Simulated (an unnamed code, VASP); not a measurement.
# MgO in VASP and in the unnamed code

The input INCAR:

```
  ALGO = Normal
  EDIFF = 1E-6
  ENCUT = 600
  GGA = CA
  GGA_COMPAT = False
  ISIF = 2
  ISMEAR = 0
  LASPH = True
  LCHARG = False
  LREAL = False
  LWAVE = False
  NBANDS = 11
  NELM = 120
  PREC = Accurate
  SIGMA = 0.01
```

File KPOINTS:

```
k-points
0
Gamma
  8 8 8
```

File POSCAR:

```
MgO
1.0
    0.0000000000      2.0803270553      2.0803270553
    2.0803270553      0.0000000000      2.0803270553
    2.0803270553      2.0803270553      0.0000000000
Mg O
1 1
Direct
    0.0000000000      0.0000000000      0.0000000000
    0.5000000000      0.5000000000      0.5000000000
```

Input for the unnamed code:

```yaml
crystal:
  lattice:
    - [0.0, 2.0803270553, 2.0803270553]
    - [2.0803270553, 0.0, 2.0803270553]
    - [2.0803270553, 2.0803270553, 0.0]
  atoms:
    - { symbol: Mg, position: [0.0, 0.0, 0.0] }
    - { symbol: O, position: [0.5, 0.5, 0.5] }
basis:
  ecutwfc: 420
kpoints:
  mp_grid: { grid: [8, 8, 8] }
  band_path:
    path:
      - [0.0, 0.0, 0.0]
      - [0.0, 0.0, 0.0]
      - [0.5, 0.5, 0.0]
      - [0.5, 0.5, 0.5]
      - [0.5, 0.5, 0.5]
      - [0.003973132, 0.003973132, 0.0]
      - [-0.003973132, -0.003973132, 0.0]
      - [0.0045877777, 0.0045877777, 0.0045877777]
      - [-0.0045877777, -0.0045877777, -0.0045877777]
      - [0.003973132, 0.003973132, 0.0]
      - [-0.003973132, -0.003973132, 0.0]
      - [0.503973132, 0.503973132, 0.0]
      - [0.496026868, 0.496026868, 0.0]
      - [0.5, 0.503973132, 0.003973132]
      - [0.5, 0.496026868, -0.003973132]
      - [0.5045877777, 0.5045877777, 0.5045877777]
      - [0.4954122223, 0.4954122223, 0.4954122223]
      - [0.4971905714, 0.5028094286, 0.5]
      - [0.5028094286, 0.4971905714, 0.5]
      - [0.5045877777, 0.5045877777, 0.5045877777]
      - [0.4954122223, 0.4954122223, 0.4954122223]
      - [0.4971905714, 0.5028094286, 0.5]
      - [0.5028094286, 0.4971905714, 0.5]
    npoints: 1
hamiltonian:
  xc: lda
  pseudopotentials: { kind: paw, paw: { folder: soft_1 } }
scf:
  occupations: { method: fixed }
  n_extra_bands: 5
output:
  forces: true
  stress: true
  eigenvalues: true
```

Alike in both runs: task single point; functional LDA; k mesh 8 × 8 × 8; no spin polarisation.

|  | VASP | unnamed code |
| --- | --- | --- |
| version | VASP 6.6.1 | unnamed code |
| potentials or method | VASP PAW LDA potentials, release 64 (Mg, O), cutoff 600 eV | scalar-relativistic, plane waves, PAW |
| occupations | gaussian, width 0.01 eV | fixed |
| valence electrons in the cell | 8 | 16 |

VASP gave:

```
gap on the k mesh at the Fermi level (eV) : 5.03
least direct gap on the mesh (eV)         : 5.03
pressure (GPa)                            : -2.1
```

Problem. Which values does the unnamed code return?

Solution. gap on the k mesh at the Fermi level (eV): 5.03; least direct gap on the mesh (eV): 5.03; pressure (GPa): 0.0.

LDA's correlation is that of Perdew and Zunger in VASP and of Perdew and Wang (1992) in the unnamed code. VASP's potentials hold 8 valence electrons a cell and the unnamed code's 16, so a difference there can come from the potentials and not from the codes.

Run times:

- unnamed code: 0.61 s of wall time on 4 threads of an Intel Xeon Platinum 8375C (Ice Lake), started by `dft run input.yaml --threads 4 --pin off --max-ram 10240MiB --backend cpu --events-out ev --progress --plain --runs-dir out`.

Each run was timed once on a shared host, so it is rough. A run may also have computed things that aren't shown. The unnamed code was a development build. These times show the scale of the cost.
